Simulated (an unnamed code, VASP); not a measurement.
Cu in VASP and in the unnamed code

```
Cu
1.0
     2.41641    0.00000    0.00000
     0.00000    2.41641    0.00000
     0.00000    0.00000    2.41641
Cu
1
Direct
  0.00000 0.00000 0.00000
```

Alike in both runs: task single point; functional LDA; k mesh 15 × 15 × 15; occupations fermi-dirac, width 0.1 eV; no spin polarisation.

|  | VASP | unnamed code |
| --- | --- | --- |
| version | VASP 6.6.1 | unnamed code |
| potentials or method | VASP PAW LDA potentials, release 64 (Cu_sv_GW), cutoff 700 eV | plane waves (420 eV) with PAW, scalar-relativistic |
| valence electrons in the cell | 19 | 19 |

|  | VASP | unnamed code | unnamed code less VASP |
| --- | --- | --- | --- |
| pressure (GPa) | -15.8 | -12.0 | +3.78 |

LDA's correlation is that of Perdew and Zunger in VASP and of Perdew and Wang (1992) in the unnamed code.

Run times:

- unnamed code: 1.5 s of wall time on 2 threads of an Arm Neoverse V1.

Each time is that of a single run on a shared host, so it is rough. A time includes anything else that the run computed. The unnamed code was a development build. These times show the scale of the cost.
